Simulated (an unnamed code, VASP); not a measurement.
## One calculation of Al2BN3, two programs

```
Al B N
1.0
    -1.45414    1.45414    6.38088
     1.45414   -1.45414    6.38088
     1.45414    1.45414   -6.38088
Al B N
2 1 3
Direct
  0.65880 0.65880 0.00000
  0.34120 0.34120 0.00000
  0.00000 0.00000 0.00000
  0.43296 0.93296 0.50000
  0.06704 0.56704 0.50000
  0.75000 0.25000 0.50000
```

Alike in both runs: functional PBE; k mesh 8 × 8 × 8; occupations gaussian, width 0.1 eV; no spin polarisation.

The unnamed code relaxed the structure, and its values are those at the end. VASP's run is a single point on that final structure, the one shown.

```csv
,VASP,unnamed code
version,VASP 6.6.1,unnamed code
potentials or method,"VASP PAW PBE potentials, release 64 (Al, B, N)","scalar-relativistic, plane waves, PAW"
plane-wave cutoff (eV),520,420
valence electrons in the cell,24,24
```

|  | VASP | unnamed code | unnamed code less VASP |
| --- | --- | --- | --- |
| gap on the k mesh at the Fermi level (eV) | 2.98 | 2.99 | +0.007 |
| least direct gap on the mesh (eV) | 3.25 | 3.25 | +0.004 |
| pressure (GPa) | -0.2 | 0.0 | +0.22 |
| rms of the force components (eV/Å) | 0.004 | 0.000 | -0.0042 |

How long it took:

|  | unnamed code | VASP |
| --- | --- | --- |
| wall time | 31 s | not given |
| run on | 1 thread | 1 core |
| processor | Intel Xeon 6975P-C (Granite Rapids) | Intel Xeon 6975P-C (Granite Rapids) |
| launch command | `dft run input.yaml --threads 1 --pin off --max-ram 2560MiB --backend cpu --events-out ev --progress --plain --runs-dir out` | `mpirun -np 1 vasp_std > vasp.out` |

Each time is that of a single run on a shared host, so it is rough. The unnamed code's time covers its whole relaxation, of 9 steps. The unnamed code was a development build. These times show the scale of the cost.
